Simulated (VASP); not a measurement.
A run of VASP 6.6.1 is set up as follows.

INCAR

```
SYSTEM = Cd
ALGO = Normal
EDIFF = 1E-8
ENCUT = 520
GGA = PE
ISIF = 2
ISMEAR = -1
LASPH = .TRUE.
LCHARG = .FALSE.
LEFG = .TRUE.
LREAL = .FALSE.
LWAVE = .FALSE.
NBANDS = 12
NELM = 80
PREC = Accurate
SIGMA = 0.03
```

The input KPOINTS:

```
k-points
0
G
  14 14 14
  0 0 0
```

POSCAR

```
Cd
1.0
    0.0000000000      2.2717985027      2.2717985027
    2.2717985027      0.0000000000      2.2717985027
    2.2717985027      2.2717985027      0.0000000000
Cd
1
Direct
    0.0000000000      0.0000000000      0.0000000000
```

Potentials or basis: VASP PAW PBE potentials, release 64 (Cd).

The run is started by

```sh
$ cat potpaw_PBE.64/Cd/POTCAR > POTCAR
$ mpirun -np 1 vasp_std > vasp.out
```

Problem. Estimate the pressure.

Solution. -1.0 GPa.

Problem. What does it give for the band gap on the k mesh?

Solution. Zero (bands 6 and 7 overlap by 2.83 eV).

Run time: the VASP run behind this took 34 s of wall time on one MPI rank of AMD EPYC 7R13. The host was shared, so the time is rough.
